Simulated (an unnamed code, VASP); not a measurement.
# One calculation of Mg4Ge3N, two programs

```
Mg Ge N
1.0
     3.15855    0.00000    0.00000
    -1.57927    2.73538    0.00000
     0.00000    0.00000   31.95292
Mg Ge N
8 6 2
Direct
  0.00000 0.00000 0.78790
  0.00000 0.00000 0.71210
  0.66667 0.33333 0.93048
  0.33333 0.66667 0.06952
  0.00000 0.00000 0.28790
  0.00000 0.00000 0.21210
  0.66667 0.33333 0.56952
  0.33333 0.66667 0.43048
  0.33333 0.66667 0.63786
  0.33333 0.66667 0.86214
  0.00000 0.00000 0.00000
  0.66667 0.33333 0.13786
  0.66667 0.33333 0.36214
  0.00000 0.00000 0.50000
  0.66667 0.33333 0.75000
  0.33333 0.66667 0.25000
```

Alike in both runs: functional PBE; k mesh 12 × 12 × 1; occupations gaussian, width 0.1 eV; no spin polarisation.

The unnamed code relaxed the structure, and its values are those at the end. VASP's run is a single point on that final structure, the one shown.

```csv
,VASP,unnamed code
version,VASP 6.6.1,unnamed code
potentials or method,"VASP PAW PBE potentials, release 64 (Mg, Ge_d, N)","scalar-relativistic, plane waves, PAW"
plane-wave cutoff (eV),520,420
valence electrons in the cell,110,174
```

The unnamed code gave:

```
gap on the k mesh at the Fermi level (eV) : none
pressure (GPa)                            : 0.0
rms of the force components (eV/Å)        : 0.001
```

Question: Estimate VASP's values.

Answer: gap on the k mesh at the Fermi level (eV): none; pressure (GPa): -0.2; rms of the force components (eV/Å): 0.005.

A gap of «none» marks a metal or a gap that the smearing closes. With one functional, cell and mesh, what is left measures potentials, basis and numerics. VASP's potentials hold 110 valence electrons a cell and the unnamed code's 174, so a difference there can come from the potentials and not from the codes.

How long it took:

- unnamed code: 131 s of wall time on 1 thread of an Intel Xeon Platinum 8488C (Sapphire Rapids), started by `dft run input.yaml --threads 1 --pin off --max-ram 2560MiB --backend cpu --events-out ev --progress --plain --runs-dir out`.

Each run was timed once on a shared host, so it is rough. The unnamed code's time covers its whole relaxation, of 6 steps. The unnamed code was a development build. These times show the scale of the cost.
